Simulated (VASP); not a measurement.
Set up this calculation in VASP 6.6.1, as the native input.

```
Task                               : single point
Functional                         : HSE06
Potentials or basis                : VASP PAW PBE potentials, release 64 (K_sv, F)
Cutoff                             : 520 eV
k mesh                             : 4 × 4 × 4
Occupations                        : gaussian, width 0.01 eV
Spin                               : no spin polarisation
Dipole correction                  : no
Grid for exact exchange (PRECFOCK) : Normal
Further INCAR settings             : ALGO = Normal; EDIFF = 1e-07; NBANDS = 15
Share of exact exchange            : 0.25
Screening parameter                : 0.2079 1/Å
```

The system is KF.

```
K F
1.0
     3.17887    0.00000    0.00000
     0.00000    3.17887    0.00000
     0.00000    0.00000    3.17887
K F
1 1
Direct
  0.00000 0.00000 0.00000
  0.50000 0.50000 0.50000
```

The input as run:

POSCAR

```
KF
1.0
    3.1788707423      0.0000000000      0.0000000000
    0.0000000000      3.1788707423      0.0000000000
    0.0000000000      0.0000000000      3.1788707423
K F
1 1
Direct
    0.0000000000      0.0000000000      0.0000000000
    0.5000000000      0.5000000000      0.5000000000
```

INCAR.step1

```
  PREC = Accurate
  ENCUT = 520
  EDIFF = 1E-5
  ISMEAR = 0
  SIGMA = 0.01
  LREAL = False
  LASPH = True
  NELM = 60
  ALGO = Normal
  ISIF = 2
  LWAVE = True
  LCHARG = False
  NBANDS = 15
  GGA = PE
```

INCAR.step2

```
  PREC = Accurate
  ENCUT = 520
  EDIFF = 1E-7
  ISMEAR = 0
  SIGMA = 0.01
  LREAL = False
  LASPH = True
  NELM = 60
  ALGO = Normal
  ISIF = 2
  LWAVE = False
  LCHARG = False
  GGA = PE
  LHFCALC = True
  HFSCREEN = 0.2079
  PRECFOCK = Normal
  NBANDS = 15
  ISTART = 1
```

KPOINTS

```
Automatic mesh
0
Gamma
  4 4 4
```

Potentials or basis: VASP PAW PBE potentials, release 64 (K_sv, F).

The run is started by

```sh
$ cat potpaw_PBE.64/K_sv/POTCAR potpaw_PBE.64/F/POTCAR > POTCAR
$ cp INCAR.step1 INCAR
$ mpirun -np 1 vasp_std > vasp.out
$ cp INCAR.step2 INCAR
$ mpirun -np 1 vasp_std > vasp.out
```

It gave:

- Pressure: 1.7 GPa
- Band gap on the k mesh: 8.90 eV (least direct gap 8.93 eV)

Caveat: the k points lie up to 0.49 Å⁻¹ apart; the structure was generated, so it needn't be the stable form of KF; the PAW data sets were made with another functional, which shifts forces and pressure a little.

Run time: 3.2 min on 1 thread of AMD EPYC 7R13 Processor (Zen 3), with other jobs on the host, peak memory 0.21 GiB.
